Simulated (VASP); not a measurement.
# GaSb in VASP: notebook

Runs on GaSb. Level: PBE+D3(BJ). Tasks: single point.

All numbers are computed with VASP 6.6.1; they aren't measurements. Logs are shortened: lines on timing, memory, paths and dates and some standing lists are left out, and cuts for length are marked.

**1. The cell of the first run**

The cell holds a slab with vacuum, 4 atoms: a = 4.349 Å, b = 4.349 Å, c = 18.910 Å, α = 90.00°, β = 90.00°, γ = 120.00°.

**2. Single point, PBE+D3(BJ) (layers slid over each other)**

Input file INCAR:

```
ALGO = Normal
DIPOL = 0.5 0.5 0.381
EDIFF = 1E-6
ENCUT = 400
GGA = PE
GGA_COMPAT = False
IDIPOL = 3
ISIF = 2
ISMEAR = 0
IVDW = 12
LASPH = True
LCHARG = True
LDIPOL = True
LELF = True
LREAL = False
LVACPOTAV = True
LVHAR = True
LWAVE = False
NBANDS = 26
NELM = 120
NELMDL = -8
PREC = Accurate
SIGMA = 0.05
```

Input file KPOINTS:

```
k-points
0
Gamma
  6 6 1
```

Input file POSCAR:

```
GaSb
1.0
    4.3491655765      0.0000000000      0.0000000000
   -2.1745827882      3.7664878745      0.0000000000
    0.0000000000      0.0000000000     18.9102903910
Ga Sb
2 2
Direct
    0.3333333333      0.6666666667      0.2752546411
    0.3333333333      1.6666666667      0.5240686518
    0.6666666667      0.3333333333      0.2379656741
    0.6666666667      1.3333333333      0.4867796848
```

Potentials or basis: VASP PAW PBE potentials, release 64 (Ga_d, Sb).

Run with:

```
> cat potpaw_PBE.64/Ga_d/POTCAR potpaw_PBE.64/Sb/POTCAR > POTCAR
> mpirun -np 1 vasp_std > vasp.out
```

OUTCAR:

```text
EDIFF = 1E-6
   ENCUT = 400
   GGA = PE
   ISIF = 2
   ISMEAR = 0
   IVDW = 12
   LASPH = True
   LREAL = False
   NELM = 120
   NELMDL = -8
   PREC = Accurate
 IVDW          = 12

 ion  position               nearest neighbor table
   1  0.333  0.667  0.275-   3 2.61   3 2.61   3 2.61
   2  0.333  0.667  0.524-   4 2.61   4 2.61   4 2.61
   3  0.667  0.333  0.238-   1 2.61   1 2.61   1 2.61
   4  0.667  0.333  0.487-   2 2.61   2 2.61   2 2.61

  LATTYP: Found a hexagonal cell.
 ALAT       =     4.3491655765
 C/A-ratio  =     4.3480272384

  Lattice vectors:

 A1 = (   4.3491655765,   0.0000000000,   0.0000000000)
 A2 = (  -2.1745827882,   3.7664878745,   0.0000000000)
 A3 = (   0.0000000000,   0.0000000000,  18.9102903910)

Analysis of symmetry for initial positions (statically):
=====================================================================
 Subroutine PRICEL returns:
 Original cell was already a primitive cell.

 Routine SETGRP: Setting up the symmetry group for a
 hexagonal supercell.

 Subroutine GETGRP returns: Found  6 space group operations
 (whereof  6 operations were pure point group operations)
 out of a pool of 24 trial point group operations.

The static configuration has the point symmetry C_3v.

Analysis of symmetry for dynamics (positions and initial velocities):
=====================================================================
 Subroutine PRICEL returns:
 Original cell was already a primitive cell.

 Routine SETGRP: Setting up the symmetry group for a
 hexagonal supercell.

 Subroutine GETGRP returns: Found  6 space group operations
 (whereof  6 operations were pure point group operations)
 out of a pool of 24 trial point group operations.

The dynamic configuration has the point symmetry C_3v.

 Subroutine INISYM returns: Found  6 space group operations
 (whereof  6 operations are pure point group operations),
 and found     1 'primitive' translations

----------------------------------------------------------------------------------------

                                     Primitive cell

  volume of cell :     309.7710

  direct lattice vectors                    reciprocal lattice vectors
     4.349165576  0.000000000  0.000000000     0.229929163  0.132749664  0.000000000
    -2.174582788  3.766487875  0.000000000     0.000000000  0.265499328  0.000000000
     0.000000000  0.000000000 18.910290391     0.000000000  0.000000000  0.052881261

  length of vectors
     4.349165576  4.349165576 18.910290391     0.265499328  0.265499328  0.052881261

  position of ions in fractional coordinates (direct lattice)
     0.333333333  0.666666667  0.275254641
     0.333333333  0.666666667  0.524068652
     0.666666667  0.333333333  0.237965674
     0.666666667  0.333333333  0.486779685

  ion indices of the primitive-cell ions
   primitive index   ion index
                 1           1
                 2           2
                 3           3
                 4           4

----------------------------------------------------------------------------------------

 KPOINTS: k-points

Automatic generation of k-mesh.
 Grid dimensions read from file:
 generate k-points for:    6    6    1

 Generating k-lattice:

  Cartesian coordinates                     Fractional coordinates (reciprocal lattice)
     0.038321527  0.022124944  0.000000000     0.166666667  0.000000000  0.000000000
     0.000000000  0.044249888  0.000000000     0.000000000  0.166666667  0.000000000
     0.000000000  0.000000000  0.052881261     0.000000000  0.000000000  1.000000000

  Length of vectors
     0.044249888  0.044249888  0.052881261

  Shift w.r.t. Gamma in fractional coordinates (k-lattice)
     0.000000000  0.000000000  0.000000000

 Subroutine IBZKPT returns following result:
 ===========================================

 Found      7 irreducible k-points:

 Following reciprocal coordinates:
            Coordinates               Weight
  0.000000  0.000000  0.000000      1.000000
  0.166667 -0.000000  0.000000      6.000000
  0.333333  0.000000  0.000000      6.000000
  0.500000 -0.000000  0.000000      3.000000
  0.166667  0.166667  0.000000      6.000000
  0.333333  0.166667  0.000000     12.000000
  0.333333  0.333333  0.000000      2.000000
   k-points           NKPTS =      7   k-points in BZ     NKDIM =      7   number of bands    NBANDS=     26
   number of dos      NEDOS =    301   number of ions     NIONS =      4
   total plane-waves  NPLWV =  98784
   dimension x,y,z NGX =    28 NGY =   28 NGZ =  126
   dimension x,y,z NGXF=    56 NGYF=   56 NGZF=  252
   ions per type =               2   2
   NGX,Y,Z   is equivalent  to a cutoff of  10.70, 10.70, 11.08 a.u.
   NGXF,Y,Z  is equivalent  to a cutoff of  21.41, 21.41, 22.15 a.u.
 SYSTEM =  unknown system
   PREC   = accura    normal or accurate (medium, high low for compatibility)
   ISTART =      0    job   : 0-new  1-cont  2-samecut
   ICHARG =      2    charge: 1-file 2-atom 10-const
   ISPIN  =      1    spin polarized calculation?
   LNONCOLLINEAR =      F non collinear calculations
   LSORBIT =      F    spin-orbit coupling
   LASPH  =      T    aspherical Exc in radial PAW
   ENCUT  =  400.0 eV  29.40 Ry    5.42 a.u.   7.09  7.09 30.84*2*pi/ulx,y,z
   NELM   =    120;   NELMIN=  2; NELMDL= -8     # of ELM steps
   EDIFF  = 0.1E-05   stopping-criterion for ELM
   LREAL  =      F    real-space projection
[... 7 lines left out ...]
   TEBEG  =    0.0;   TEEND  =   0.0 temperature during run
   PSTRESS=    0.0 pullay stress
   NELECT =      36.0000    total number of electrons
   NUPDOWN=      -1.0000    fix difference up-down
   EMIN   =  10.00;   EMAX   =-10.00  energy-range for DOS
   EFERMI =   0.00;   METHOD = LEGACY
   ISMEAR =     0;   SIGMA  =   0.05  broadening in eV -4-tet -1-fermi 0-gaus
   EFERMI_NEDOS =   21; number of points for ismear=-14 and -15
   IALGO  =     38    algorithm
   IMIX   =      4    mixing-type and parameters
     AMIX     =   0.40;   BMIX     =  1.00
     AMIX_MAG =   1.60;   BMIX_MAG =  1.00
  volume/ion in A,a.u.               =      77.44       522.61
  Fermi-wavevector in a.u.,A,eV,Ry     =   0.798906  1.509713  8.683919  0.638250
  Thomas-Fermi vector in A             =   1.905907
   LORBIT       =      0    0 simple, 1 ext, 2 COOP (PROOUT), +10 PAW based schemes
   GGA     = PE    functional components
   LHFCALC =     F    Hartree Fock is set to
   AEXX    =    0.0000 exact exchange contribution
   IVDW    =    12    specifies the selected vdW correction
   LEPSILON=     F    determine dielectric tensor
   LRPA    =     F    only Hartree local field effects (RPA)
 non-spin polarized calculation
 Gauss-broadening in eV      SIGMA  =   0.05
  energy-cutoff  :      400.00
  volume of cell :      309.77
 maximum number of plane-waves:      5661
   NGX = 15   NGY = 15   NGZ = 61

 number of electron      35.9999979 magnetization

 dipolmoment           0.000000      0.000000     -0.082696 electrons x Angstroem

 Free energy of the ion-electron system (eV)
  ---------------------------------------------------
  ext. energy  EPLUGINS =         0.00000000
  ---------------------------------------------------
  free energy    TOTEN  =       -13.14408531 eV

  energy without entropy =      -13.14408526  energy(sigma->0) =      -13.14408528

 E-fermi :  -0.9887     XC(G=0):  -4.2614

 val. band max:       -1.1547930929   @ k =   0.3333   0.3333   0.0000
 cond. band min:      -0.8276771055   @ k =   0.0000   0.0000   0.0000
 fundamental gap:      0.3271159874
 Fermi energy:        -0.9886959068

 k-point     1 :       0.0000    0.0000    0.0000
  band No.  band energies     occupation
      1     -16.3050      2.00000
      2     -16.2508      2.00000
      3     -16.2508      2.00000
      4     -16.1887      2.00000
      5     -16.1887      2.00000
      6     -15.9048      2.00000
[... 18 lines left out ...]
     25       2.8987      0.00000
     26       2.8987      0.00000

 k-point     2 :       0.1667   -0.0000    0.0000
  band No.  band energies     occupation
      1     -16.3007      2.00000
      2     -16.2548      2.00000
      3     -16.2509      2.00000
      4     -16.1911      2.00000
      5     -16.1844      2.00000
      6     -15.9003      2.00000
[... 18 lines left out ...]
     25       3.3516      0.00000
     26       3.4068      0.00000

 k-point     3 :       0.3333    0.0000    0.0000
  band No.  band energies     occupation
      1     -16.2916      2.00000
      2     -16.2631      2.00000
      3     -16.2513      2.00000
      4     -16.1960      2.00000
      5     -16.1758      2.00000
      6     -15.8909      2.00000
[... 18 lines left out ...]
     25       4.6166      0.00000
     26       4.7329      0.00000

 k-point     4 :       0.5000   -0.0000    0.0000
  band No.  band energies     occupation
      1     -16.2865      2.00000
      2     -16.2678      2.00000
      3     -16.2515      2.00000
      4     -16.1985      2.00000
      5     -16.1714      2.00000
      6     -15.8855      2.00000
[... 18 lines left out ...]
     25       4.8884      0.00000
     26       4.9453      0.00000

 k-point     5 :       0.1667    0.1667    0.0000
  band No.  band energies     occupation
      1     -16.2937      2.00000
      2     -16.2607      2.00000
      3     -16.2516      2.00000
      4     -16.1944      2.00000
      5     -16.1785      2.00000
      6     -15.8931      2.00000
[... 18 lines left out ...]
     25       3.6427      0.00000
     26       4.1168      0.00000

 k-point     6 :       0.3333    0.1667    0.0000
  band No.  band energies     occupation
      1     -16.2850      2.00000
      2     -16.2679      2.00000
      3     -16.2525      2.00000
      4     -16.1976      2.00000
      5     -16.1727      2.00000
      6     -15.8842      2.00000
[... 18 lines left out ...]
     25       4.3639      0.00000
     26       5.0024      0.00000

 k-point     7 :       0.3333    0.3333    0.0000
  band No.  band energies     occupation
      1     -16.2777      2.00000
      2     -16.2735      2.00000
      3     -16.2537      2.00000
      4     -16.1980      2.00000
      5     -16.1719      2.00000
      6     -15.8778      2.00000
[... 18 lines left out ...]
     25       4.6008      0.00000
     26       4.9669      0.00000

------------------------ aborting loop because EDIFF is reached ----------------------------------------

 Edisp (eV)   -0.74221

 E8    (eV) :    -0.3565

  FORCE on cell =-STRESS in cart. coord.  units (eV):
  Direction    XX          YY          ZZ          XY          YZ          ZX
  --------------------------------------------------------------------------------------
  -------------------------------------------------------------------------------------
  Total      -0.19743    -0.19743    -0.20909    -0.00000     0.00000     0.00000
  in kB      -1.02112    -1.02112    -1.08146    -0.00000     0.00000     0.00000
  external pressure =       -1.04 kB  Pullay stress =        0.00 kB

 VOLUME and BASIS-vectors are now :
 -----------------------------------------------------------------------------
  energy-cutoff  :      400.00
  volume of cell :      309.77
      direct lattice vectors                 reciprocal lattice vectors
     4.349165576  0.000000000  0.000000000     0.229929163  0.132749664  0.000000000
    -2.174582788  3.766487875  0.000000000     0.000000000  0.265499328  0.000000000
     0.000000000  0.000000000 18.910290391     0.000000000  0.000000000  0.052881261

 POSITION                                       TOTAL-FORCE (eV/Angst)
 -----------------------------------------------------------------------------------
     -0.00000      2.51099      5.20515         0.000000     -0.000000      0.068674
     -0.00000      2.51099      9.91029        -0.000000      0.000000      0.052921
      2.17458      1.25550      4.50000         0.000000     -0.000000     -0.032939
      2.17458      1.25550      9.20515         0.000000      0.000000     -0.088656
 -----------------------------------------------------------------------------------
    total drift:                               -0.000001     -0.000001      0.000858

  FREE ENERGIE OF THE ION-ELECTRON SYSTEM (eV)
  ---------------------------------------------------
  free  energy   TOTEN  =       -13.8862919172 eV

  energy  without entropy=      -13.8862918674  energy(sigma->0) =      -13.88629189

 vacuum level on the upper side and lower side of the slab         2.946         3.859
```

Run time: 66 s. Hardware: 1 thread of Intel Xeon (Emerald Rapids), shared host; peak memory 0.3 GiB.

What came out:

| Quantity | Value |
| --- | --- |
| Free energy | -13.8863 eV |
| Largest force | 0.089 eV/Å |
| Band gap on the k mesh | 0.33 eV (least direct gap 0.45 eV) |
| Dispersion energy per atom | -0.186 eV |

Forces in eV/Å, atoms in the order of the input:
```
Ga   0.000  0.000  0.069
Ga   0.000  0.000  0.053
Sb   0.000  0.000 -0.033
Sb   0.000  0.000 -0.089
```

Caveat: the cell differs from its parent crystal (layers slid over each other); semilocal functionals underestimate gaps, and a narrow one can read as zero; spin-orbit coupling is left out, which moves the levels of the heavy elements.

(Continued in part 2 of 2.)
